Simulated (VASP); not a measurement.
# BeZn3Se4 (Pm-3m) in VASP: single point with PBE

Aim: the single point of BeZn3Se4 with PBE.

All numbers are computed with VASP 6.6.1; they aren't measurements. Logs are shortened: lines on timing, memory, paths and dates and some standing lists are left out, and cuts for length are marked.

## Step 1: The cell of the first run

Symmetry: Pm-3m, No. 221, cubic system. Conventional cell: a = 5.401 Å, b = 5.401 Å, c = 5.401 Å, α = 90.00°, β = 90.00°, γ = 90.00°. Within 3.6 Å of Be (site symmetry m-3m) lie 6 Zn at 2.70 Å. Zn (site symmetry 4/mmm) has 2 Be at 2.70 Å and 4 Se at 2.70 Å within 3.6 Å. Within 3.6 Å of Se (site symmetry m-3m) lie 6 Se at 2.70 Å. Within 3.6 Å of Se (site symmetry 4/mmm) lie 4 Zn at 2.70 Å and 2 Se at 2.70 Å.

The cell was generated, and may not be a known phase.

## Step 2: Single point, PBE

INCAR reads:

```
SYSTEM = BeZn3Se4
PREC     = Accurate       ! precision mode
ENCUT    = 600            ! plane-wave cutoff, eV
EDIFF    = 1E-6           ! SCF threshold, eV
ISMEAR   = 0              ! smearing method
SIGMA    = 0.15           ! smearing width, eV
LREAL    = .FALSE.        ! projectors in reciprocal space
LASPH    = .TRUE.         ! aspherical terms in the spheres
NELM     = 120            ! most SCF steps
ALGO     = Normal         ! electronic algorithm
ISIF     = 2              ! what is computed and relaxed
LWAVE    = .FALSE.        ! write WAVECAR
LCHARG   = .FALSE.        ! write CHGCAR
GGA      = PE             ! functional
NBANDS   = 41             ! bands
GGA_COMPAT= .FALSE.
```

KPOINTS reads:

```
Automatic mesh
0
G
  2 2 2
  0 0 0
```

POSCAR reads:

```
BeZn3Se4
1.0
    5.4010254186      0.0000000000      0.0000000000
    0.0000000000      5.4010254186      0.0000000000
    0.0000000000      0.0000000000      5.4010254186
Be Zn Se
1 3 4
Direct
    0.0000000000      0.0000000000      0.0000000000
    0.5000000000      0.0000000000      0.0000000000
    0.0000000000      0.5000000000      0.0000000000
    0.0000000000      0.0000000000      0.5000000000
    0.5000000000      0.5000000000      0.5000000000
    0.0000000000      0.5000000000      0.5000000000
    0.5000000000      0.0000000000      0.5000000000
    0.5000000000      0.5000000000      0.0000000000
```

Potentials or basis: VASP PAW PBE potentials, release 64 (Be, Zn, Se).

Launch:

```bash
$ cat potpaw_PBE.64/Be/POTCAR potpaw_PBE.64/Zn/POTCAR potpaw_PBE.64/Se/POTCAR > POTCAR
$ mpirun -np 1 vasp_std > vasp.out
```

OUTCAR:

```text
SYSTEM = BeZn3Se4
   PREC = Accurate
   ENCUT = 600
   EDIFF = 1E-6
   ISMEAR = 0
   LREAL = .FALSE.
   LASPH = .TRUE.
   NELM = 120
   ISIF = 2
   GGA = PE

 ion  position               nearest neighbor table
   1  0.000  0.000  0.000-   2 2.70   3 2.70   4 2.70   4 2.70   3 2.70   2 2.70
   2  0.500  0.000  0.000-   1 2.70   7 2.70   8 2.70   7 2.70   8 2.70   1 2.70
   3  0.000  0.500  0.000-   1 2.70   6 2.70   8 2.70   6 2.70   1 2.70   8 2.70
   4  0.000  0.000  0.500-   1 2.70   6 2.70   7 2.70   1 2.70   6 2.70   7 2.70
   5  0.500  0.500  0.500-   6 2.70   7 2.70   8 2.70   8 2.70   7 2.70   6 2.70
   6  0.000  0.500  0.500-   3 2.70   4 2.70   5 2.70   3 2.70   4 2.70   5 2.70
   7  0.500  0.000  0.500-   2 2.70   4 2.70   5 2.70   2 2.70   5 2.70   4 2.70
   8  0.500  0.500  0.000-   2 2.70   3 2.70   5 2.70   5 2.70   2 2.70   3 2.70

  LATTYP: Found a simple cubic cell.
 ALAT       =     5.4010254186

  Lattice vectors:

 A1 = (   5.4010254186,   0.0000000000,   0.0000000000)
 A2 = (   0.0000000000,   5.4010254186,   0.0000000000)
 A3 = (   0.0000000000,   0.0000000000,   5.4010254186)

Analysis of symmetry for initial positions (statically):
=====================================================================
 Subroutine PRICEL returns:
 Original cell was already a primitive cell.

 Routine SETGRP: Setting up the symmetry group for a
 simple cubic supercell.

 Subroutine GETGRP returns: Found 48 space group operations
 (whereof 48 operations were pure point group operations)
 out of a pool of 48 trial point group operations.

The static configuration has the point symmetry O_h .

Analysis of symmetry for dynamics (positions and initial velocities):
=====================================================================
 Subroutine PRICEL returns:
 Original cell was already a primitive cell.

 Routine SETGRP: Setting up the symmetry group for a
 simple cubic supercell.

 Subroutine GETGRP returns: Found 48 space group operations
 (whereof 48 operations were pure point group operations)
 out of a pool of 48 trial point group operations.

The dynamic configuration has the point symmetry O_h .

 Subroutine INISYM returns: Found 48 space group operations
 (whereof 48 operations are pure point group operations),
 and found     1 'primitive' translations

----------------------------------------------------------------------------------------

                                     Primitive cell

  volume of cell :     157.5537

[... 86 lines left out ...]
   ISYM   =      2    0-nonsym 1-usesym 2-fastsym
   POTIM  = 0.5000    time-step for ionic-motion
   TEBEG  =    0.0;   TEEND  =   0.0 temperature during run
   PSTRESS=    0.0 pullay stress
   NELECT =      62.0000    total number of electrons
   NUPDOWN=      -1.0000    fix difference up-down
   EMIN   =  10.00;   EMAX   =-10.00  energy-range for DOS
   EFERMI =   0.00;   METHOD = LEGACY
   ISMEAR =     0;   SIGMA  =   0.15  broadening in eV -4-tet -1-fermi 0-gaus
   EFERMI_NEDOS =   21; number of points for ismear=-14 and -15
   IALGO  =     38    algorithm
   IMIX   =      4    mixing-type and parameters
     AMIX     =   0.40;   BMIX     =  1.00
     AMIX_MAG =   1.60;   BMIX_MAG =  1.00
  volume/ion in A,a.u.               =      19.69       132.90
  Fermi-wavevector in a.u.,A,eV,Ry     =   1.199672  2.267051 19.581679  1.439213
  Thomas-Fermi vector in A             =   2.335528
   LORBIT       =      0    0 simple, 1 ext, 2 COOP (PROOUT), +10 PAW based schemes
   GGA     = PE    functional components
   LHFCALC =     F    Hartree Fock is set to
   AEXX    =    0.0000 exact exchange contribution
   IVDW    =     0    specifies the selected vdW correction
   LEPSILON=     F    determine dielectric tensor
   LRPA    =     F    only Hartree local field effects (RPA)
 non-spin polarized calculation
 Gauss-broadening in eV      SIGMA  =   0.15
  energy-cutoff  :      600.00
  volume of cell :      157.55
 maximum number of plane-waves:      5294
 NGX is ok and might be reduce to    48

 number of electron      61.9999969 magnetization

 Free energy of the ion-electron system (eV)
  ---------------------------------------------------
  ext. energy  EPLUGINS =         0.00000000
  ---------------------------------------------------
  free energy    TOTEN  =       -20.77573777 eV

  energy without entropy =      -20.74439446  energy(sigma->0) =      -20.76006612

 E-fermi :   3.0289     XC(G=0): -10.0699

 val. band max:        2.9779572437   @ k =   0.5000   0.5000   0.0000
 cond. band min:       3.5835983422   @ k =   0.5000   0.0000   0.0000
 fundamental gap:      0.6056410985
 Fermi energy:         3.0289128742

 k-point     1 :       0.0000    0.0000    0.0000
  band No.  band energies     occupation
      1     -11.6160      2.00000
      2      -9.3079      2.00000
      3      -9.3079      2.00000
      4      -7.1385      2.00000
      5      -3.9207      2.00000
      6      -3.6372      2.00000
[... 165 lines left out ...]
     40       7.9742      0.00000
     41       7.9742      0.00000

------------------------ aborting loop because EDIFF is reached ----------------------------------------

  FORCE on cell =-STRESS in cart. coord.  units (eV):
  Direction    XX          YY          ZZ          XY          YZ          ZX
  --------------------------------------------------------------------------------------
  -------------------------------------------------------------------------------------
  Total       -0.0574439     -0.0574439     -0.0574439      0.0000000      0.0000000     -0.0000000
  in kB       -0.5841517     -0.5841517     -0.5841517      0.0000000      0.0000000     -0.0000000
  external PRESSURE =      -0.5841517 kB  Pullay stress =       0.0000000 kB

 VOLUME and BASIS-vectors are now :
 -----------------------------------------------------------------------------
  energy-cutoff  :      600.00
  volume of cell :      157.55
      direct lattice vectors                 reciprocal lattice vectors
     5.401025419  0.000000000  0.000000000     0.185150027  0.000000000  0.000000000
     0.000000000  5.401025419  0.000000000     0.000000000  0.185150027  0.000000000
     0.000000000  0.000000000  5.401025419     0.000000000  0.000000000  0.185150027

 POSITION                                       TOTAL-FORCE (eV/Angst)
 -----------------------------------------------------------------------------------
      0.00000      0.00000      0.00000         0.000000      0.000000      0.000000
      2.70051      0.00000      0.00000         0.000000      0.000000      0.000000
      0.00000      2.70051      0.00000         0.000000      0.000000      0.000000
      0.00000      0.00000      2.70051         0.000000      0.000000      0.000000
      2.70051      2.70051      2.70051         0.000000      0.000000      0.000000
      0.00000      2.70051      2.70051         0.000000      0.000000      0.000000
      2.70051      0.00000      2.70051         0.000000      0.000000      0.000000
      2.70051      2.70051      0.00000         0.000000      0.000000      0.000000
 -----------------------------------------------------------------------------------
    total drift:                                0.000000      0.000000      0.000000

  FREE ENERGIE OF THE ION-ELECTRON SYSTEM (eV)
  ---------------------------------------------------
  free  energy   TOTEN  =       -20.7757377704 eV

  energy  without entropy=      -20.7443944624  energy(sigma->0) =      -20.76006612
```

Run time: 42 s. Hardware: 1 thread of Intel Xeon 8481C, shared host; peak memory 0.32 GiB.

What came out:

- Free energy: -20.7757 eV
- Pressure: -0.1 GPa
- Band gap on the k mesh: zero (bands 31 and 32 overlap by 0.73 eV)

Caveat: the k points lie up to 0.58 Å⁻¹ apart, too coarse for converged energies and pressures of a metal; semilocal functionals underestimate gaps, and a narrow one can read as zero.

The gap in the log of VASP goes by the Fermi energy; the results here count the filled bands.